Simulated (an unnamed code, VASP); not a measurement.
# Two plane-wave programs on SnO

File INCAR:

```
SYSTEM = SnO
  ALGO = Normal
  DIPOL = 0.5 0.5 0.395
  EDIFF = 1E-6
  ENCUT = 520
  GGA = PE
  GGA_COMPAT = .False.
  IDIPOL = 3
  ISIF = 2
  ISMEAR = 0
  IVDW = 12
  LASPH = .True.
  LCHARG = .False.
  LDIPOL = .True.
  LREAL = .False.
  LWAVE = .False.
  NBANDS = 50
  NELM = 120
  NELMDL = -8
  PREC = Accurate
  SIGMA = 0.05
```

Contents of KPOINTS:

```
k-points
0
Gamma
  7 7 1
  0 0 0
```

Contents of POSCAR:

```
SnO
1.0
    3.8201526160      0.0002954389      0.0000000000
   -0.0003145156      3.8201526145      0.0000000000
    0.0000000000      0.0000000000     22.2260756252
Sn O
4 4
Direct
    0.9999453016      0.9999453016      0.2024648920
    0.4999453016      0.4999453016      0.3087831576
    0.7499453016      0.7499453016      0.4820031207
    0.2499453016      0.2499453016      0.5883213864
    0.9999461184      0.4999461184      0.2556240248
    0.4999461184      0.9999461184      0.2556240248
    0.7499461184      0.2499461184      0.5351622535
    0.2499461184      0.7499461184      0.5351622535
```

Input for the unnamed code:

```yaml
crystal:
  lattice:
    - [3.820152616, 0.0002954389, 0.0]
    - [-0.0003145156, 3.8201526145, 0.0]
    - [0.0, 0.0, 22.2260756252]
  atoms:
    - { symbol: Sn, position: [0.9999453016, 0.9999453016, 0.202464892] }
    - { symbol: O, position: [0.9999461184, 0.4999461184, 0.2556240248] }
    - { symbol: O, position: [0.4999461184, 0.9999461184, 0.2556240248] }
    - { symbol: Sn, position: [0.4999453016, 0.4999453016, 0.3087831576] }
    - { symbol: Sn, position: [0.7499453016, 0.7499453016, 0.4820031207] }
    - { symbol: O, position: [0.7499461184, 0.2499461184, 0.5351622535] }
    - { symbol: O, position: [0.2499461184, 0.7499461184, 0.5351622535] }
    - { symbol: Sn, position: [0.2499453016, 0.2499453016, 0.5883213864] }
basis:
  ecutwfc: 420
kpoints:
  mp_grid: { grid: [7, 7, 1] }
hamiltonian:
  xc: pbe
  pseudopotentials: { kind: paw, paw: { folder: soft_1 } }
  dispersion: d3bj
scf:
  occupations: { method: gaussian, width: 0.05 }
output:
  forces: true
  eigenvalues: true
efield:
  axis: 3
  dipole_correction: true
  ramp_width: 0.04
```

Alike in both runs: task single point; functional PBE; dispersion D3(BJ); k mesh 7 × 7 × 1; occupations gaussian, width 0.05 eV; no spin polarisation.

|  | VASP | unnamed code |
| --- | --- | --- |
| version | VASP 6.6.1 | unnamed code |
| potentials or method | VASP PAW PBE potentials, release 64 (Sn_d, O) | scalar-relativistic, plane waves, PAW |
| plane-wave cutoff (eV) | 520 | 420 |
| valence electrons in the cell | 80 | 80 |

VASP gave:

| Item | Value |
| --- | --- |
| gap on the k mesh at the Fermi level (eV) | 2.35 |
| least direct gap on the mesh (eV) | 2.49 |
| rms of the force components (eV/Å) | 0.040 |

Task: Which values does the unnamed code return?

Result: gap on the k mesh at the Fermi level (eV): 2.36; least direct gap on the mesh (eV): 2.53; rms of the force components (eV/Å): 0.028.

How long it took:

- unnamed code: 19 s of wall time on 2 threads of an Arm Neoverse V1, started by `dft run input.yaml --threads 2 --pin off --max-ram 6144MiB --backend cpu --events-out ev --progress --plain --runs-dir out`.

Each run was timed once on a host shared with other jobs, which can slow it. A run may also have computed things that aren't shown. The unnamed code was a development build. These times show the scale of the cost.
